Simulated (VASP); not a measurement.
# Ti2Ge (P6/mmm) in VASP: further runs

Ti2Ge is run at these levels: PBE; tasks: relaxation of cell and atoms, single point.

Program: VASP 6.6.1. These are calculated values, not measurements. Logs are shortened: lines on timing, memory, paths and dates and some standing lists are left out, and cuts for length are marked.

### Step 1. The cell of the first run

It takes space group P6/mmm (No. 191, hexagonal). The conventional cell has a = 3.607 Å, b = 3.607 Å, c = 3.895 Å, α = 90.00°, β = 90.00°, γ = 120.00°. Within 2.9 Å of Ti (site symmetry -6m2) lie 3 Ti at 2.08 Å and 6 Ge at 2.85 Å. Within 3.9 Å of Ge (site symmetry 6/mmm) lie 12 Ti at 2.85 Å and 8 Ge at 3.61 to 3.89 Å.

### Step 2. Relaxation of cell and atoms, PBE

File INCAR:

```
SYSTEM = Ti2Ge
PREC = Accurate
ENCUT = 600
EDIFF = 1E-6
ISMEAR = 0
SIGMA = 0.1
LREAL = .FALSE.
LASPH = .TRUE.
NELM = 80
ALGO = Normal
ISIF = 3
LWAVE = .FALSE.
LCHARG = .FALSE.
GGA = PE
IBRION = 2
NSW = 90
EDIFFG = -0.04
```

File KPOINTS:

```
Automatic mesh
0
G
  6 6 4
  0 0 0
```

File POSCAR:

```
Ti2Ge
1.0
    3.6070548162      0.0000000000      0.0000000000
   -1.8035274081      3.1238011037      0.0000000000
    0.0000000000      0.0000000000      3.8946605158
Ti Ge
2 1
Direct
    0.3333333333      0.6666666667      0.5000000000
    0.6666666667      0.3333333333      0.5000000000
    0.0000000000      0.0000000000      0.0000000000
```

Potentials or basis: VASP PAW PBE potentials, release 64 (Ti_sv, Ge_d).

Launch:

```console
cat potpaw_PBE.64/Ti_sv/POTCAR potpaw_PBE.64/Ge_d/POTCAR > POTCAR
mpirun -np 1 vasp_std > vasp.out
```

OUTCAR:

```text
SYSTEM = Ti2Ge
   PREC = Accurate
   ENCUT = 600
   EDIFF = 1E-6
   ISMEAR = 0
   LREAL = .FALSE.
   LASPH = .TRUE.
   NELM = 80
   ISIF = 3
   GGA = PE
   IBRION = 2
   NSW = 90
   EDIFFG = -0.04

 ion  position               nearest neighbor table
   1  0.333  0.667  0.500-   2 2.08   2 2.08   2 2.08   3 2.85   3 2.85   3 2.85   3 2.85   3 2.85
                             3 2.85
   2  0.667  0.333  0.500-   1 2.08   1 2.08   1 2.08   3 2.85   3 2.85   3 2.85   3 2.85   3 2.85
                             3 2.85
   3  0.000  0.000  0.000-   1 2.85   2 2.85   1 2.85   2 2.85   2 2.85   2 2.85   1 2.85   1 2.85
                             2 2.85   2 2.85   1 2.85   1 2.85

  LATTYP: Found a hexagonal cell.
 ALAT       =     3.6070548162
 C/A-ratio  =     1.0797342193

  Lattice vectors:

 A1 = (   3.6070548162,   0.0000000000,   0.0000000000)
 A2 = (  -1.8035274081,   3.1238011037,   0.0000000000)
 A3 = (   0.0000000000,   0.0000000000,   3.8946605158)

Analysis of symmetry for initial positions (statically):
=====================================================================
 Subroutine PRICEL returns:
 Original cell was already a primitive cell.

 Routine SETGRP: Setting up the symmetry group for a
 hexagonal supercell.

 Subroutine GETGRP returns: Found 24 space group operations
 (whereof 24 operations were pure point group operations)
 out of a pool of 24 trial point group operations.

The static configuration has the point symmetry D_6h.

Analysis of symmetry for dynamics (positions and initial velocities):
=====================================================================
 Subroutine PRICEL returns:
 Original cell was already a primitive cell.

 Routine SETGRP: Setting up the symmetry group for a
 hexagonal supercell.

 Subroutine GETGRP returns: Found 24 space group operations
 (whereof 24 operations were pure point group operations)
 out of a pool of 24 trial point group operations.

The dynamic configuration has the point symmetry D_6h.

 Subroutine INISYM returns: Found 24 space group operations
 (whereof 24 operations are pure point group operations),
 and found     1 'primitive' translations

----------------------------------------------------------------------------------------

                                     Primitive cell

  volume of cell :      43.8840

  direct lattice vectors                    reciprocal lattice vectors
     3.607054816  0.000000000  0.000000000     0.277234489  0.160061407  0.000000000
    -1.803527408  3.123801104  0.000000000     0.000000000  0.320122814  0.000000000
     0.000000000  0.000000000  3.894660516     0.000000000  0.000000000  0.256761789

  length of vectors
     3.607054816  3.607054816  3.894660516     0.320122814  0.320122814  0.256761789

  position of ions in fractional coordinates (direct lattice)
     0.333333333  0.666666667  0.500000000
     0.666666667  0.333333333  0.500000000
     0.000000000  0.000000000  0.000000000

  ion indices of the primitive-cell ions
   primitive index   ion index
                 1           1
                 2           2
                 3           3

----------------------------------------------------------------------------------------

 KPOINTS: Automatic mesh

Automatic generation of k-mesh.
 Grid dimensions read from file:
 generate k-points for:    6    6    4

 Generating k-lattice:

  Cartesian coordinates                     Fractional coordinates (reciprocal lattice)
     0.046205748  0.026676901  0.000000000     0.166666667  0.000000000  0.000000000
     0.000000000  0.053353802  0.000000000     0.000000000  0.166666667  0.000000000
     0.000000000  0.000000000  0.064190447     0.000000000  0.000000000  0.250000000

  Length of vectors
     0.053353802  0.053353802  0.064190447

  Shift w.r.t. Gamma in fractional coordinates (k-lattice)
     0.000000000  0.000000000  0.000000000

 Subroutine IBZKPT returns following result:
 ===========================================

 Found     21 irreducible k-points:

 Following reciprocal coordinates:
            Coordinates               Weight
  0.000000  0.000000  0.000000      1.000000
  0.166667  0.000000  0.000000      6.000000
  0.333333  0.000000  0.000000      6.000000
  0.500000  0.000000  0.000000      3.000000
  0.166667  0.166667  0.000000      6.000000
  0.333333  0.166667  0.000000     12.000000
[... 13 lines left out ...]
  0.333333  0.166667  0.500000     12.000000
  0.333333  0.333333  0.500000      2.000000
   k-points           NKPTS =     21   k-points in BZ     NKDIM =     21   number of bands    NBANDS=     23
   number of dos      NEDOS =    301   number of ions     NIONS =      3
   total plane-waves  NPLWV =  28800
   dimension x,y,z NGX =    30 NGY =   30 NGZ =   32
   dimension x,y,z NGXF=    60 NGYF=   60 NGZF=   64
   ions per type =               2   1
   NGX,Y,Z   is equivalent  to a cutoff of  13.83, 13.83, 13.66 a.u.
[... 68 lines left out ...]
  -------------------------------------------------------------------------------------
  Total       12.3342117     12.3342117     -3.3657054      0.0000000      0.0000000      0.0000000
  in kB      450.3148390    450.3148391   -122.8799326      0.0000000      0.0000000      0.0000000
  external PRESSURE =     259.2499152 kB  Pullay stress =       0.0000000 kB

 VOLUME and BASIS-vectors are now :
 -----------------------------------------------------------------------------
  energy-cutoff  :      600.00
  volume of cell :       43.88
      direct lattice vectors                 reciprocal lattice vectors
     3.607054816  0.000000000  0.000000000     0.277234489  0.160061407  0.000000000
    -1.803527408  3.123801104  0.000000000     0.000000000  0.320122814  0.000000000
     0.000000000  0.000000000  3.894660516     0.000000000  0.000000000  0.256761789
[... 75 lines left out ...]
 POSITION                                       TOTAL-FORCE (eV/Angst)
 -----------------------------------------------------------------------------------
     -0.00000      2.48758      1.84398         0.000000     -0.000000     -0.000000
      2.15431      1.24379      1.84398        -0.000000      0.000000      0.000000
      0.00000      0.00000      0.00000         0.000000      0.000000      0.000000
 -----------------------------------------------------------------------------------
    total drift:                                0.000000      0.000000      0.000000

  FREE ENERGIE OF THE ION-ELECTRON SYSTEM (eV)
  ---------------------------------------------------
  free  energy   TOTEN  =       -18.8658668031 eV

  energy  without entropy=      -18.8420991864  energy(sigma->0) =      -18.85398299

[... ionic steps 4 to 9 ...]

--------------------------------------- Ionic step       10  -------------------------------------------

 number of electron      38.0000031 magnetization

------------------------ aborting loop because EDIFF is reached ----------------------------------------

  FORCE on cell =-STRESS in cart. coord.  units (eV):
  Direction    XX          YY          ZZ          XY          YZ          ZX
  --------------------------------------------------------------------------------------
  -------------------------------------------------------------------------------------
  Total       -0.0143139     -0.0143139      0.3520177      0.0000000     -0.0000000     -0.0000000
  in kB       -0.4879300     -0.4879300     11.9995353      0.0000000     -0.0000000     -0.0000000
  external PRESSURE =       3.6745584 kB  Pullay stress =       0.0000000 kB

 VOLUME and BASIS-vectors are now :
 -----------------------------------------------------------------------------
  energy-cutoff  :      600.00
  volume of cell :       47.00
      direct lattice vectors                 reciprocal lattice vectors
     4.470857607  0.000000000  0.000000000     0.223670733  0.129136358  0.000000000
    -2.235428804  3.871876265 -0.000000000    -0.000000000  0.258272716  0.000000000
     0.000000000 -0.000000000  2.715178287    -0.000000000  0.000000000  0.368299940
[... 38 lines left out ...]
 POSITION                                       TOTAL-FORCE (eV/Angst)
 -----------------------------------------------------------------------------------
     -0.00000      2.58050      1.35759        -0.000000     -0.000000     -0.000000
      2.23478      1.29025      1.35759         0.000000      0.000000      0.000000
      2.23478      3.87075      2.71518        -0.000000      0.000000      0.000000
 -----------------------------------------------------------------------------------
    total drift:                               -0.000000      0.000000      0.000000

  FREE ENERGIE OF THE ION-ELECTRON SYSTEM (eV)
  ---------------------------------------------------
  free  energy   TOTEN  =       -20.4392217117 eV

  energy  without entropy=      -20.4173116878  energy(sigma->0) =      -20.42826670

--------------------------------------- Ionic step       12  -------------------------------------------

 number of electron      38.0000030 magnetization

 Free energy of the ion-electron system (eV)
  ---------------------------------------------------
  ext. energy  EPLUGINS =         0.00000000
  ---------------------------------------------------
  free energy    TOTEN  =       -20.44054053 eV

  energy without entropy =      -20.41812848  energy(sigma->0) =      -20.42933451

 E-fermi :   9.3862     XC(G=0): -12.0473

 val. band max:        9.3745335228   @ k =   0.1667   0.0000   0.5000
 cond. band min:       9.3891369599   @ k =   0.3333   0.0000   0.5000
 fundamental gap:      0.0146034371
 Fermi energy:         9.3862033065

 k-point     1 :       0.0000    0.0000    0.0000
  band No.  band energies     occupation
      1     -47.2133      2.00000
      2     -46.9742      2.00000
      3     -23.7622      2.00000
      4     -23.7622      2.00000
      5     -23.1594      2.00000
      6     -23.0839      2.00000
[... 15 lines left out ...]
     22      11.3694      0.00000
     23      11.3694      0.00000
[... 540 lines left out ...]
 POSITION                                       TOTAL-FORCE (eV/Angst)
 -----------------------------------------------------------------------------------
     -0.00000      2.57636      1.36624        -0.000000     -0.000000     -0.000000
      2.23119      1.28818      1.36624         0.000000      0.000000      0.000000
      0.00000      0.00000      0.00000         0.000000      0.000000     -0.000000
 -----------------------------------------------------------------------------------
    total drift:                               -0.000000      0.000000      0.000000

  FREE ENERGIE OF THE ION-ELECTRON SYSTEM (eV)
  ---------------------------------------------------
  free  energy   TOTEN  =       -20.4405405271 eV

  energy  without entropy=      -20.4181284842  energy(sigma->0) =      -20.42933451

 reached required accuracy - stopping structural energy minimisation
```

Wall time 1.8 min (1 thread of AMD EPYC 9R45 (Zen 5), shared host); peak memory 0.16 GiB.

What came out:

```
Free energy                           : -20.4405 eV
Relaxed volume                        : 15.71 Å³/atom
Relaxed cell                          : a = 4.462 Å, b = 4.462 Å, c = 2.732 Å, α = 90.00°, β = 90.00°, γ = 120.00°
Space group after relaxing (to 0.1 Å) : P6/mmm (No. 191)
Energy gained by relaxing             : 1266.0 meV/atom
Ionic steps                           : 12
Pressure after relaxing               : 0.1 GPa
Band gap on the k mesh                : zero (bands 19 and 20 overlap by 0.55 eV)
```

The path:
| step | energy change (eV) | largest force (eV/Å) | pressure (GPa) | volume (Å³) |
| --- | --- | --- | --- | --- |
| 1 | 0.0000 | 0.0000 | 25.92 | 43.88 |
| 2 | -2.2251 | 0.0000 | -10.35 | 59.61 |
| 3 | -2.2235 | 0.0000 | -9.96 | 59.29 |
| 4 | -3.3682 | 0.0000 | -8.89 | 53.29 |
| 5 | -3.7637 | 0.0000 | -1.04 | 47.64 |
| 6 | -3.7756 | 0.0000 | -3.91 | 48.93 |
| 7 | -3.7794 | 0.0000 | -3.32 | 48.62 |
| 8 | -3.7798 | 0.0000 | -2.81 | 48.38 |
| 9 | -3.7915 | 0.0000 | 2.32 | 46.26 |
| 10 | -3.7968 | 0.0000 | 0.37 | 47.00 |
| 11 | -3.7968 | 0.0000 | 0.47 | 46.97 |
| 12 | -3.7981 | 0.0000 | 0.10 | 47.12 |

Final structure:
```
Ti Ge
1.0
     4.46238    0.00000    0.00000
    -2.23119    3.86454    0.00000
     0.00000    0.00000    2.73247
Ti Ge
2 1
Direct
  0.33333 0.66667 0.50000
  0.66667 0.33333 0.50000
  0.00000 0.00000 0.00000
```

Levels at points of the mesh, in eV from the Fermi level:
| k point | band 16 | band 17 | band 18 | band 19 | band 20 | band 21 | band 22 | band 23 |
| --- | --- | --- | --- | --- | --- | --- | --- | --- |
| (0.00, 0.00, 0.00) | -3.52 | -1.95 | -0.28 | 0.08 | 0.08 | 1.42 | 1.98 | 1.98 |
| (0.50, 0.00, 0.00) | -3.01 | -2.13 | -0.80 | -0.41 | -0.38 | 1.75 | 1.84 | 3.01 |
| (0.00, 0.00, 0.50) | -1.71 | -1.71 | -0.98 | -0.98 | 0.24 | 0.24 | 1.20 | 1.20 |
| (0.50, 0.00, 0.50) | -3.32 | -2.63 | -0.63 | -0.05 | -0.04 | 0.88 | 1.71 | 2.76 |

Caveat: the k points lie up to 0.57 Å⁻¹ apart in the final cell, too coarse for converged energies and pressures of a metal; a cell axis changed by over 15 % at a fixed basis, so the end point is rough.

### Step 3. Single point, PBE

This run uses another cell than the first one, of 15.80 Å³/atom.

File INCAR:

```
SYSTEM = Ti2Ge
ALGO = Fast
EDIFF = 1E-6
ENCUT = 520
GGA = PE
ISIF = 2
ISMEAR = 0
LASPH = .TRUE.
LCHARG = .TRUE.
LELF = .TRUE.
LREAL = .FALSE.
LVHAR = .TRUE.
LWAVE = .FALSE.
NBANDS = 26
NELM = 100
PREC = Accurate
SIGMA = 0.1
```

File KPOINTS:

```
k-points
0
G
  12 12 16
  0 0 0
```

File POSCAR:

```
Ti2Ge
1.0
    4.4930195901      0.0000000000      0.0000000000
   -2.2465097950      3.8910691047      0.0000000000
    0.0000000000      0.0000000000      2.7115652269
Ti Ge
2 1
Direct
    0.3333333333      0.6666666667      0.5000000000
    0.6666666667      0.3333333333      0.5000000000
    0.0000000000      0.0000000000      0.0000000000
```

Potentials or basis: VASP PAW PBE potentials, release 64 (Ti_sv, Ge_d).

Launch:

```console
cat potpaw_PBE.64/Ti_sv/POTCAR potpaw_PBE.64/Ge_d/POTCAR > POTCAR
mpirun -np 1 vasp_std > vasp.out
```

It took 6.5 min on 1 thread of AMD EPYC 9R45 (Zen 5), shared host; peak memory 0.28 GiB.

It converged, with:

* Free energy: -20.5387 eV
* Pressure: -0.1 GPa
* Band gap on the k mesh: zero (bands 19 and 20 overlap by 0.64 eV)

Levels at points of the mesh, in eV from the Fermi level:
```csv
k point,band 16,band 17,band 18,band 19,band 20,band 21,band 22,band 23
"(0.00, 0.00, 0.00)",-3.52,-1.94,-0.33,0.06,0.06,1.29,2.08,2.08
"(0.50, 0.00, 0.00)",-3.01,-2.12,-0.81,-0.43,-0.37,1.87,1.98,2.23
"(0.00, 0.00, 0.50)",-1.69,-1.69,-0.94,-0.94,0.30,0.30,1.23,1.23
"(0.50, 0.00, 0.50)",-3.25,-2.52,-0.59,0.00,0.01,0.85,1.64,2.72
```

### Step 4. Relaxation of cell and atoms, PBE

This run uses another cell than the first one, of 15.81 Å³/atom.

File INCAR:

```
PREC = Accurate
ENCUT = 600
EDIFF = 1E-6
ISMEAR = 0
SIGMA = 0.1
LREAL = F
LASPH = T
NELM = 60
ALGO = Fast
ISIF = 3
LWAVE = F
LCHARG = F
GGA = PE
IBRION = 2
NSW = 100
EDIFFG = -0.01
```

File KPOINTS:

```
Automatic mesh
0
Gamma
  12 12 16
```

File POSCAR:

```
Ti2Ge
1.0
    4.4860321598      0.0000000000      0.0000000000
   -2.2430160799      3.8850178126      0.0000000000
    0.0000000000      0.0000000000      2.7207975215
Ti Ge
2 1
Direct
    0.3333333333      0.6666666667      0.5000000000
    0.6666666667      0.3333333333      0.5000000000
    0.0000000000      0.0000000000      0.0000000000
```

Launch:

```console
cat potpaw_PBE.64/Ti_sv/POTCAR potpaw_PBE.64/Ge_d/POTCAR > POTCAR
mpirun -np 1 vasp_std > vasp.out
```

It took 10 min on 1 thread of AMD EPYC 9R45 (Zen 5), shared host; peak memory 0.32 GiB.

It converged, with:

```yaml
Free_energy: -20.5389 eV
Relaxed_volume: 15.77 Å³/atom
Relaxed_cell: a = 4.489 Å, b = 4.489 Å, c = 2.712 Å, α = 90.00°, β = 90.00°, γ = 120.00°
Space_group_after_relaxing_to_0.1_Å: P6/mmm (No. 191)
Energy_gained_by_relaxing: 0.1 meV/atom
Ionic_steps: 2
Pressure_after_relaxing: 0.0 GPa
Band_gap_on_the_k_mesh: zero (bands 19 and 20 overlap by 0.64 eV)
```

Stress tensor (GPa, compression positive):
```
 0.08  0.00  0.00
 0.00  0.08  0.00
 0.00  0.00 -0.06
```

Step by step:
```csv
step,energy change (eV),largest force (eV/Å),pressure (GPa),volume (Å³)
1,0.0000,0.0000,-0.14,47.42
2,-0.0003,0.0000,0.04,47.32
```

Final structure:
```cif
data_structure
_symmetry_space_group_name_H-M 'P 1'
_symmetry_Int_Tables_number 1
_cell_length_a 4.4886
_cell_length_b 4.4886
_cell_length_c 2.7122
_cell_angle_alpha 90.000
_cell_angle_beta 90.000
_cell_angle_gamma 120.000
_cell_volume 47.32
loop_
_atom_site_label
_atom_site_type_symbol
_atom_site_fract_x
_atom_site_fract_y
_atom_site_fract_z
_atom_site_occupancy
Ti1 Ti 0.33333 0.66667 0.50000 1
Ti2 Ti 0.66667 0.33333 0.50000 1
Ge1 Ge 0.00000 0.00000 0.00000 1
```

Levels at points of the mesh, in eV from the Fermi level:
```
           k point  band 15  band 16  band 17  band 18  band 19  band 20  band 21  band 22  band 23
(0.00, 0.00, 0.00)    -3.52    -3.52    -1.94    -0.33     0.07     0.07     1.31     2.08     2.08
(0.50, 0.00, 0.00)    -5.72    -3.01    -2.12    -0.81    -0.43    -0.37     1.86     1.97     3.81
(0.00, 0.00, 0.50)    -5.58    -1.70    -1.70    -0.94    -0.94     0.30     0.30     1.23     1.23
(0.50, 0.00, 0.50)    -4.70    -3.26    -2.53    -0.59     0.00     0.01     0.86     1.65     2.73
```

### Step 5. The runs side by side

```tsv
task	cell	k mesh	cutoff (eV)	gap on the mesh (eV)	pressure (GPa)	relaxed volume (Å³/atom)
relaxation of cell and atoms	relaxed from a = 3.607, b = 3.607, c = 3.895 Å, angles 90.0, 90.0, 120.0°, 3 atoms	6 × 6 × 4	600	none	0.1	15.71
single point	a = 4.493, b = 4.493, c = 2.712 Å, angles 90.0, 90.0, 120.0°, 3 atoms	12 × 12 × 16	520	none	-0.1	-
relaxation of cell and atoms	relaxed from a = 4.486, b = 4.486, c = 2.721 Å, angles 90.0, 90.0, 120.0°, 3 atoms	12 × 12 × 16	600	none	0.0	15.77
```

Alike in all rows: level PBE; potentials or basis VASP PAW PBE potentials, release 64 (Ti_sv, Ge_d); no spin polarisation; smearing gaussian 0.1 eV.

Caveats: some runs use coarse meshes; a cell axis changed by over 15 % at a fixed basis, so the end point is rough (at least some runs).

Absolute energies hang on the potentials; compare differences alone.
